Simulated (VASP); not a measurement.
A run of VASP 6.6.1 is set up as follows.

The input INCAR:

```
SYSTEM = Yb
PREC     = Accurate       ! precision mode
ENCUT    = 600            ! plane-wave cutoff, eV
EDIFF    = 1E-6           ! SCF threshold, eV
ISMEAR   = -1             ! smearing method
SIGMA    = 0.1            ! smearing width, eV
LREAL    = .FALSE.        ! projectors in reciprocal space
LASPH    = .TRUE.         ! aspherical terms in the spheres
NELM     = 100            ! most SCF steps
ALGO     = Normal         ! electronic algorithm
ISIF     = 3              ! what is computed and relaxed
LWAVE    = .FALSE.        ! write WAVECAR
LCHARG   = .FALSE.        ! write CHGCAR
GGA      = PE             ! functional
IBRION   = 2              ! ionic algorithm
NSW      = 60             ! ionic steps
EDIFFG   = -0.005         ! ionic threshold
PSTRESS  = 110.0
```

The input KPOINTS:

```
Automatic mesh
0
G
  15 15 15
  0 0 0
```

The input POSCAR:

```
Yb
1.0
   -1.8511990773      1.8511990773      1.8511990773
    1.8511990773     -1.8511990773      1.8511990773
    1.8511990773      1.8511990773     -1.8511990773
Yb
1
Direct
    0.0000000000      0.0000000000      0.0000000000
```

Potentials or basis: VASP PAW PBE potentials, release 64 (Yb).

Run with:

```console
$ cat potpaw_PBE.64/Yb/POTCAR > POTCAR
$ mpirun -np 1 vasp_std > vasp.out
```

(1) Predict the relaxed volume.

(2) What does it give for the band gap on the k mesh?

(3) Estimate the space group after relaxing (to 0.1 Å).

## Answers

(1) 25.41 Å³/atom.

(2) zero (bands 12 and 13 overlap by 0.90 eV).

(3) Im-3m (No. 229).

Caveat: the cell is relaxed towards a set pressure, so the run minimises the enthalpy, not the energy; spin-orbit coupling is left out, which moves the levels of the heavy elements.

The PBE cell relaxation behind this needed 7.6 min (wall time) on one MPI rank of Intel Xeon 6975P-C (Granite Rapids). The host was shared, so the time is rough.
